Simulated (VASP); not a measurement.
# Sc2SiS (P6_3/mmc) in VASP: a series of runs

Runs on Sc2SiS. Level: PBE. Tasks: single point.

Program: VASP 6.6.1. These are calculated values, not measurements. Logs are shortened: lines on timing, memory, paths and dates and some standing lists are left out, and cuts for length are marked.

## 1. The cell of the first run

The structure is hexagonal, space group P6_3/mmc (No. 194). The conventional cell has a = 3.524 Å, b = 3.524 Å, c = 13.908 Å, α = 90.00°, β = 90.00°, γ = 120.00°. Sc (site symmetry 3m) has 3 S at 2.55 Å and 3 Si at 2.81 Å and 9 Sc at 3.52 to 3.68 Å within 3.7 Å. Si (site symmetry -6m2) has 6 Sc at 2.81 Å and 6 Si at 3.52 Å within 3.7 Å. S (site symmetry -3m) has 6 Sc at 2.55 Å and 6 S at 3.52 Å within 3.6 Å.

## 2. Single point, PBE

The input, INCAR:

```
SYSTEM = Sc2SiS
PREC = Accurate ; ENCUT = 500
EDIFF = 1E-6 ; ISMEAR = 0
SIGMA = 0.15 ; LREAL = .FALSE.
LASPH = .TRUE. ; NELM = 120
ALGO = Normal ; ISIF = 2
LWAVE = .FALSE. ; LCHARG = .FALSE.
GGA = PE ; NBANDS = 42
GGA_COMPAT = .FALSE.
```

The input, KPOINTS:

```
Automatic mesh
0
G
  4 4 1
  0 0 0
```

The input, POSCAR:

```
Sc2SiS
1.0
    3.5240393613      0.0000000000      0.0000000000
   -1.7620196806      3.0519076108      0.0000000000
    0.0000000000      0.0000000000     13.9083775641
Sc Si S
4 2 2
Direct
    0.6666666667      0.3333333333      0.8897196289
    0.3333333333      0.6666666667      0.1102803711
    0.6666666667      0.3333333333      0.6102803711
    0.3333333333      0.6666666667      0.3897196289
    0.6666666667      0.3333333333      0.2500000000
    0.3333333333      0.6666666667      0.7500000000
    0.0000000000      0.0000000000      0.0000000000
    0.0000000000      0.0000000000      0.5000000000
```

Potentials or basis: VASP PAW PBE potentials, release 64 (Sc_sv, Si, S).

Launch:

```console
$ cat potpaw_PBE.64/Sc_sv/POTCAR potpaw_PBE.64/Si/POTCAR potpaw_PBE.64/S/POTCAR > POTCAR
$ mpirun -np 1 vasp_std > vasp.out
```

OUTCAR:

```text
SYSTEM = Sc2SiS
   PREC = Accurate
   ENCUT = 500
   EDIFF = 1E-6
   ISMEAR = 0
   LREAL = .FALSE.
   LASPH = .TRUE.
   NELM = 120
   ISIF = 2
   GGA = PE

 ion  position               nearest neighbor table
   1  0.667  0.333  0.890-   7 2.55   7 2.55   7 2.55   6 2.81   6 2.81   6 2.81
   2  0.333  0.667  0.110-   7 2.55   7 2.55   7 2.55   5 2.81   5 2.81   5 2.81
   3  0.667  0.333  0.610-   8 2.55   8 2.55   8 2.55   6 2.81   6 2.81   6 2.81
   4  0.333  0.667  0.390-   8 2.55   8 2.55   8 2.55   5 2.81   5 2.81   5 2.81
   5  0.667  0.333  0.250-   2 2.81   4 2.81   2 2.81   4 2.81   2 2.81   4 2.81
   6  0.333  0.667  0.750-   1 2.81   3 2.81   1 2.81   3 2.81   1 2.81   3 2.81
   7  0.000  0.000  0.000-   1 2.55   2 2.55   2 2.55   1 2.55   1 2.55   2 2.55
   8  0.000  0.000  0.500-   3 2.55   4 2.55   4 2.55   3 2.55   3 2.55   4 2.55

  LATTYP: Found a hexagonal cell.
 ALAT       =     3.5240393613
 C/A-ratio  =     3.9467145903

  Lattice vectors:

 A1 = (   3.5240393613,   0.0000000000,   0.0000000000)
 A2 = (  -1.7620196806,   3.0519076108,   0.0000000000)
 A3 = (   0.0000000000,   0.0000000000,  13.9083775641)

Analysis of symmetry for initial positions (statically):
=====================================================================
 Subroutine PRICEL returns:
 Original cell was already a primitive cell.

 Routine SETGRP: Setting up the symmetry group for a
 hexagonal supercell.

 Subroutine GETGRP returns: Found 24 space group operations
 (whereof 12 operations were pure point group operations)
 out of a pool of 24 trial point group operations.

The static configuration has the point symmetry D_3d.
 The point group associated with its full space group is D_6h.

Analysis of symmetry for dynamics (positions and initial velocities):
=====================================================================
 Subroutine PRICEL returns:
 Original cell was already a primitive cell.

 Routine SETGRP: Setting up the symmetry group for a
 hexagonal supercell.

 Subroutine GETGRP returns: Found 24 space group operations
 (whereof 12 operations were pure point group operations)
 out of a pool of 24 trial point group operations.

The dynamic configuration has the point symmetry D_3d.
 The point group associated with its full space group is D_6h.

 Subroutine INISYM returns: Found 24 space group operations
[... 90 lines left out ...]
   EDIFFG = 0.1E-04   stopping-criterion for IOM
   NSW    =      0    number of steps for IOM
   IBRION =     -1    ionic relax: 0-MD 1-quasi-New 2-CG
   NFREE  =      0    steps in history (QN), initial steepest desc. (CG)
   ISIF   =      2    stress and relaxation
   ISYM   =      2    0-nonsym 1-usesym 2-fastsym
   POTIM  = 0.5000    time-step for ionic-motion
   TEBEG  =    0.0;   TEEND  =   0.0 temperature during run
   PSTRESS=    0.0 pullay stress
   NELECT =      64.0000    total number of electrons
   NUPDOWN=      -1.0000    fix difference up-down
   EMIN   =  10.00;   EMAX   =-10.00  energy-range for DOS
   EFERMI =   0.00;   METHOD = LEGACY
   ISMEAR =     0;   SIGMA  =   0.15  broadening in eV -4-tet -1-fermi 0-gaus
   EFERMI_NEDOS =   21; number of points for ismear=-14 and -15
   IALGO  =     38    algorithm
   IMIX   =      4    mixing-type and parameters
     AMIX     =   0.40;   BMIX     =  1.00
     AMIX_MAG =   1.60;   BMIX_MAG =  1.00
  volume/ion in A,a.u.               =      18.70       126.18
  Fermi-wavevector in a.u.,A,eV,Ry     =   1.233593  2.331153 20.704694  1.521752
  Thomas-Fermi vector in A             =   2.368317
   LORBIT       =      0    0 simple, 1 ext, 2 COOP (PROOUT), +10 PAW based schemes
   GGA     = PE    functional components
   LHFCALC =     F    Hartree Fock is set to
   AEXX    =    0.0000 exact exchange contribution
   IVDW    =     0    specifies the selected vdW correction
   LEPSILON=     F    determine dielectric tensor
   LRPA    =     F    only Hartree local field effects (RPA)
 non-spin polarized calculation
 Gauss-broadening in eV      SIGMA  =   0.15
  energy-cutoff  :      500.00
  volume of cell :      149.59
 maximum number of plane-waves:      3815
 NGX is ok and might be reduce to    28

 number of electron      64.0000001 magnetization

 Free energy of the ion-electron system (eV)
  ---------------------------------------------------
  ext. energy  EPLUGINS =         0.00000000
  ---------------------------------------------------
  free energy    TOTEN  =       -53.81449133 eV

  energy without entropy =      -53.75969554  energy(sigma->0) =      -53.78709344

 E-fermi :   6.4443     XC(G=0): -10.5378

 val. band max:        6.2432348054   @ k =   0.2500   0.0000   0.0000
 cond. band min:       6.4824234013   @ k =   0.5000   0.0000   0.0000
 fundamental gap:      0.2391885959
 Fermi energy:         6.4442613421

 k-point     1 :       0.0000    0.0000    0.0000
  band No.  band energies     occupation
      1     -43.3099      2.00000
      2     -43.3087      2.00000
      3     -43.3013      2.00000
      4     -43.3001      2.00000
      5     -22.0410      2.00000
      6     -22.0166      2.00000
[... 169 lines left out ...]
     41       9.0683      0.00000
     42       9.1496      0.00000

------------------------ aborting loop because EDIFF is reached ----------------------------------------

  FORCE on cell =-STRESS in cart. coord.  units (eV):
  Direction    XX          YY          ZZ          XY          YZ          ZX
  --------------------------------------------------------------------------------------
  -------------------------------------------------------------------------------------
  Total       -0.1400912     -0.1400912      0.6311342     -0.0000000      0.0000000      0.0000000
  in kB       -1.5004887     -1.5004887      6.7599534     -0.0000000      0.0000000      0.0000000
  external PRESSURE =       1.2529920 kB  Pullay stress =       0.0000000 kB

 VOLUME and BASIS-vectors are now :
 -----------------------------------------------------------------------------
  energy-cutoff  :      500.00
  volume of cell :      149.59
      direct lattice vectors                 reciprocal lattice vectors
     3.524039361  0.000000000  0.000000000     0.283765275  0.163831958  0.000000000
    -1.762019681  3.051907611  0.000000000     0.000000000  0.327663916  0.000000000
     0.000000000  0.000000000 13.908377564     0.000000000  0.000000000  0.071899112

 POSITION                                       TOTAL-FORCE (eV/Angst)
 -----------------------------------------------------------------------------------
      1.76202      1.01730     12.37456        -0.000000      0.000000     -0.031892
     -0.00000      2.03461      1.53382         0.000000     -0.000000      0.031892
      1.76202      1.01730      8.48801         0.000000     -0.000000      0.031892
     -0.00000      2.03461      5.42037        -0.000000     -0.000000     -0.031892
      1.76202      1.01730      3.47709        -0.000000      0.000000      0.000000
     -0.00000      2.03461     10.43128         0.000000      0.000000      0.000000
      0.00000      0.00000      0.00000        -0.000000     -0.000000      0.000000
      0.00000      0.00000      6.95419        -0.000000     -0.000000      0.000000
 -----------------------------------------------------------------------------------
    total drift:                                0.000000     -0.000000      0.000000

  FREE ENERGIE OF THE ION-ELECTRON SYSTEM (eV)
  ---------------------------------------------------
  free  energy   TOTEN  =       -53.8144913349 eV

  energy  without entropy=      -53.7596955433  energy(sigma->0) =      -53.78709344
```

Wall time 40 s (1 thread of Intel Xeon 8481C, shared host); peak memory 0.27 GiB.

Results:

```
Free energy            : -53.8145 eV
Pressure               : 0.1 GPa
Largest force          : 0.032 eV/Å
Band gap on the k mesh : zero (bands 32 and 33 overlap by 0.63 eV)
```

Forces in eV/Å, atoms in the order of the input:
```
Sc   0.000  0.000 -0.032
Sc   0.000  0.000  0.032
Sc   0.000  0.000  0.032
Sc   0.000  0.000 -0.032
Si   0.000  0.000  0.000
Si   0.000  0.000  0.000
S    0.000  0.000  0.000
S    0.000  0.000  0.000
```

Caveat: the k points lie up to 0.51 Å⁻¹ apart, too coarse for converged energies and pressures of a metal.

## 3. Single point, PBE

This run uses another cell than the first one, of 19.71 Å³/atom.

The input, INCAR:

```
PREC = Accurate
ENCUT = 500
EDIFF = 1E-6
ISMEAR = 0
SIGMA = 0.15
LREAL = False
LASPH = True
NELM = 120
ALGO = Normal
ISIF = 2
LWAVE = False
LCHARG = False
GGA = PE
NBANDS = 42
GGA_COMPAT = False
```

The input, KPOINTS:

```
Automatic mesh
0
Gamma
  4 4 1
```

The input, POSCAR:

```
Sc2SiS
1.0
    3.7662962476      0.0000000000      0.0000000000
   -1.8831481238      3.2617082286      0.0000000000
    0.0000000000      0.0000000000     12.8327348289
Sc Si S
4 2 2
Direct
    0.6666666667      0.3333333333      0.6205560017
    0.3333333333      0.6666666667      0.3794439983
    0.3333333333      0.6666666667      0.1205560017
    0.6666666667      0.3333333333      0.8794439983
    0.0000000000      0.0000000000      0.5000000000
    0.0000000000      0.0000000000      0.0000000000
    0.6666666667      0.3333333333      0.2500000000
    0.3333333333      0.6666666667      0.7500000000
```

Potentials or basis: VASP PAW PBE potentials, release 64 (Sc_sv, Si, S).

Launch:

```console
$ cat potpaw_PBE.64/Sc_sv/POTCAR potpaw_PBE.64/Si/POTCAR potpaw_PBE.64/S/POTCAR > POTCAR
$ mpirun -np 1 vasp_std > vasp.out
```

It took 47 s on 1 thread of Intel Xeon 8481C, shared host; peak memory 0.26 GiB.

The run converged. Its results:

- Free energy: -53.7473 eV
- Pressure: -0.2 GPa
- Largest force: 0.036 eV/Å
- Band gap on the k mesh: zero (bands 32 and 33 overlap by 1.00 eV)

Forces on the atoms (eV/Å):
```
Sc   0.000  0.000  0.036
Sc   0.000  0.000 -0.036
Sc   0.000  0.000  0.036
Sc   0.000  0.000 -0.036
Si   0.000  0.000  0.000
Si   0.000  0.000  0.000
S    0.000  0.000  0.000
S    0.000  0.000  0.000
```

Stress tensor (GPa, compression positive):
```
-0.32  0.00  0.00
 0.00 -0.32  0.00
 0.00  0.00  0.03
```

Levels at points of the mesh, in eV from the Fermi level:
| k point | band 30 | band 31 | band 32 | band 33 | band 34 | band 35 |
| --- | --- | --- | --- | --- | --- | --- |
| (0.00, 0.00, 0.00) | -0.04 | 0.25 | 0.80 | 0.80 | 1.07 | 1.07 |
| (0.50, 0.00, 0.00) | -1.20 | -0.53 | -0.38 | -0.19 | 0.22 | 1.27 |

Caveat: the k points lie up to 0.49 Å⁻¹ apart, too coarse for converged energies and pressures of a metal.

The gap in the log of VASP goes by the Fermi energy; the results here count the filled bands.